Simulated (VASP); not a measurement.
# ZrC (R-3m) in VASP: a series of runs, part 2 of 2

VASP 6.6.1. The steps go on from the part before.

## (3) Electric field gradients, PBEsol (equal xy, yz and zx shear strains of -2 %)

The input, INCAR:

```
PREC = Accurate ; ENCUT = 520
EDIFF = 1E-8 ; ISMEAR = -1
SIGMA = 0.05 ; LREAL = F
LASPH = T ; NELM = 120
ALGO = Normal ; ISIF = 2
LWAVE = F ; LCHARG = F
GGA = PS ; LEFG = T
NBANDS = 15 ; GGA_COMPAT = F
```

The input, KPOINTS:

```
regular mesh
0
Gamma
  15 15 15
```

The input, POSCAR:

```
ZrC
1.0
   -0.0470042000      2.3267079000      2.3267079000
    2.3267079000     -0.0470042000      2.3267079000
    2.3267079000      2.3267079000     -0.0470042000
Zr C
1 1
Direct
    0.5000000000      0.5000000000      0.5000000000
    0.0000000000      0.0000000000      0.0000000000
```

Potentials or basis: VASP PAW PBE potentials, release 64 (Zr_sv, C).

Launch:

```sh
$ cat potpaw_PBE.64/Zr_sv/POTCAR potpaw_PBE.64/C/POTCAR > POTCAR
$ mpirun -np 1 vasp_std > vasp.out
```

OUTCAR:

```text
PREC = Accurate
   ENCUT = 520
   EDIFF = 1E-8
   ISMEAR = -1
   LREAL = F
   LASPH = T
   NELM = 120
   ISIF = 2
   GGA = PS

 ion  position               nearest neighbor table
   1  0.500  0.500  0.500-   2 2.35   2 2.35   2 2.35   2 2.35   2 2.35   2 2.35
   2  0.000  0.000  0.000-   1 2.35   1 2.35   1 2.35   1 2.35   1 2.35   1 2.35

  LATTYP: Found a trigonal (rhomboedric) cell.
 ALAT       =     3.2907975779
 COS(alpha) =     0.4797000918

  Lattice vectors:

 A1 = (  -0.0470042000,   2.3267079000,   2.3267079000)
 A2 = (   2.3267079000,  -0.0470042000,   2.3267079000)
 A3 = (   2.3267079000,   2.3267079000,  -0.0470042000)

Analysis of symmetry for initial positions (statically):
=====================================================================
 Subroutine PRICEL returns:
 Original cell was already a primitive cell.

 Routine SETGRP: Setting up the symmetry group for a
 trigonal (rhombohedral) supercell.

 Subroutine GETGRP returns: Found 12 space group operations
 (whereof 12 operations were pure point group operations)
 out of a pool of 12 trial point group operations.

The static configuration has the point symmetry D_3d.

Analysis of symmetry for dynamics (positions and initial velocities):
=====================================================================
 Subroutine PRICEL returns:
 Original cell was already a primitive cell.

 Routine SETGRP: Setting up the symmetry group for a
 trigonal (rhombohedral) supercell.

 Subroutine GETGRP returns: Found 12 space group operations
 (whereof 12 operations were pure point group operations)
 out of a pool of 12 trial point group operations.

[... 575 lines left out ...]
      6       7.1484      2.00000
      7       8.7187      2.00000
      8       9.1465      1.99799
      9      10.0165      0.00006
     10      12.4791      0.00000
     11      12.7534      0.00000
     12      13.5017      0.00000
     13      15.3801      0.00000
     14      18.8839      0.00000
     15      22.0674      0.00000

 [... further k-points ...]

------------------------ aborting loop because EDIFF is reached ----------------------------------------

  FORCE on cell =-STRESS in cart. coord.  units (eV):
  Direction    XX          YY          ZZ          XY          YZ          ZX
  --------------------------------------------------------------------------------------
  -------------------------------------------------------------------------------------
  Total       -0.6725030     -0.6725030     -0.6725030      0.4804340      0.4804340      0.4804340
  in kB      -41.5131783    -41.5131783    -41.5131783     29.6568845     29.6568845     29.6568845
  external PRESSURE =     -41.5131783 kB  Pullay stress =       0.0000000 kB

 VOLUME and BASIS-vectors are now :
 -----------------------------------------------------------------------------
  energy-cutoff  :      520.00
  volume of cell :       25.95
      direct lattice vectors                 reciprocal lattice vectors
    -0.047004200  2.326707900  2.326707900    -0.208491147  0.212789934  0.212789934
     2.326707900 -0.047004200  2.326707900     0.212789934 -0.208491147  0.212789934
     2.326707900  2.326707900 -0.047004200     0.212789934  0.212789934 -0.208491147

 POSITION                                       TOTAL-FORCE (eV/Angst)
 -----------------------------------------------------------------------------------
      2.30321      2.30321      2.30321         0.000000      0.000000      0.000000
      0.00000      0.00000      0.00000        -0.000000     -0.000000     -0.000000
 -----------------------------------------------------------------------------------
    total drift:                               -0.000000     -0.000000      0.000000

  FREE ENERGIE OF THE ION-ELECTRON SYSTEM (eV)
  ---------------------------------------------------
  free  energy   TOTEN  =       -20.5536577784 eV

  energy  without entropy=      -20.5509988491  energy(sigma->0) =      -20.55232831

 Electric field gradients (V/A^2)
---------------------------------------------------------------------
 ion       V_xx      V_yy      V_zz      V_xy      V_xz      V_yz
---------------------------------------------------------------------
   1       0.000    -0.000     0.000     1.388     1.388     1.388
   2       0.000     0.000    -0.000     0.487     0.487     0.487
---------------------------------------------------------------------

 Electric field gradients after diagonalization (V/A^2)
 (convention: |V_zz| > |V_xx| > |V_yy|)
----------------------------------------------------------------------
 ion       V_xx      V_yy      V_zz     asymmetry (V_yy - V_xx)/ V_zz
----------------------------------------------------------------------
   1      -1.388    -1.388     2.776       0.000
   2      -0.487    -0.487     0.975       0.000
----------------------------------------------------------------------

           NMR quadrupolar parameters

 Cq : quadrupolar parameter    Cq=e*Q*V_zz/h
 eta: asymmetry parameters     (V_yy - V_xx)/ V_zz
 Q  : nuclear electric quadrupole moment in mb (millibarn)
----------------------------------------------------------------------
 ion       Cq(MHz)       eta       Q (mb)
----------------------------------------------------------------------
   1       0.007       0.000       1.000
   2       0.002       0.000       1.000
----------------------------------------------------------------------
```

OSZICAR:

```text
N       E                     dE             d eps       ncg     rms          rms(c)
DAV:   1     0.985978765608E+02    0.98598E+02   -0.85629E+03 10328   0.108E+03
DAV:   2    -0.176205463568E+02   -0.11622E+03   -0.10880E+03 13050   0.286E+02
DAV:   3    -0.236362489092E+02   -0.60157E+01   -0.59773E+01 17218   0.549E+01
DAV:   4    -0.237830047440E+02   -0.14676E+00   -0.14667E+00 12686   0.581E+00
DAV:   5    -0.237844283849E+02   -0.14236E-02   -0.14236E-02 13549   0.540E-01    0.208E+01
DAV:   6    -0.206854833006E+02    0.30989E+01   -0.56766E+00 12505   0.217E+01    0.761E+00
DAV:   7    -0.205788157736E+02    0.10667E+00   -0.56536E-01 11766   0.560E+00    0.637E+00
DAV:   8    -0.205831907891E+02   -0.43750E-02   -0.30525E-01 12954   0.408E+00    0.427E+00
DAV:   9    -0.205540094863E+02    0.29181E-01   -0.53100E-02 11496   0.158E+00    0.577E-01
DAV:  10    -0.205536750394E+02    0.33445E-03   -0.39751E-03 13660   0.561E-01    0.105E-01
DAV:  11    -0.205536627936E+02    0.12246E-04   -0.15859E-04 11909   0.128E-01    0.417E-02
DAV:  12    -0.205536583167E+02    0.44769E-05   -0.39539E-06 13300   0.173E-02    0.821E-03
DAV:  13    -0.205536578334E+02    0.48325E-06   -0.12557E-06 13166   0.718E-03    0.300E-03
DAV:  14    -0.205536577818E+02    0.51608E-07   -0.71620E-08 12049   0.176E-03    0.535E-04
DAV:  15    -0.205536577784E+02    0.34345E-08   -0.41358E-09  9181   0.481E-04
   1 F= -.20553658E+02 E0= -.20552328E+02  d E =-.265893E-02
```

stdout:

```text
POSCAR found type information on POSCAR ZrC
 POSCAR found :  2 types and       2 ions
 scaLAPACK will be used
 -----------------------------------------------------------------------------
|                                                                             |
|                                                                             |
|     You enforced a specific xc type in the INCAR file but a different       |
|     I HOPE YOU KNOW WHAT YOU ARE DOING!                                     |
|                                                                             |
 -----------------------------------------------------------------------------

 LDA part: xc-table for (Slater+PW92), standard interpolation
 POSCAR, INCAR and KPOINTS ok, starting setup
 FFT: planning ... GRIDC
 FFT: planning ... GRID_SOFT
 FFT: planning ... GRID
 WAVECAR not read
 entering main loop
ion   1

ion   2
```

Run time: 49 s. Hardware: 1 thread of Intel Xeon 8481C, shared host; peak memory 0.25 GiB.

Results:

```
Free energy                             : -20.5537 eV
Pressure                                : -4.2 GPa
Band gap on the k mesh                  : zero (bands 8 and 9 overlap by 1.19 eV)
Largest electric field gradient by atom : Zr +2.8; C +1.0 V/Å²
```

Electric field gradients, principal values (V/Å²):
```tsv
atom	least	middle	greatest (by size)
1 Zr	-1.388	-1.388	2.776
2 C	-0.487	-0.487	0.975
```

Caveat: the cell differs from its parent crystal (equal xy, yz and zx shear strains of -2 %); the cell stands under tension; without QUAD_EFG the Cq values of the log hold for a quadrupole moment of 1 mb, not for the nuclei; the PAW data sets were made with another functional, which shifts forces and pressure a little.
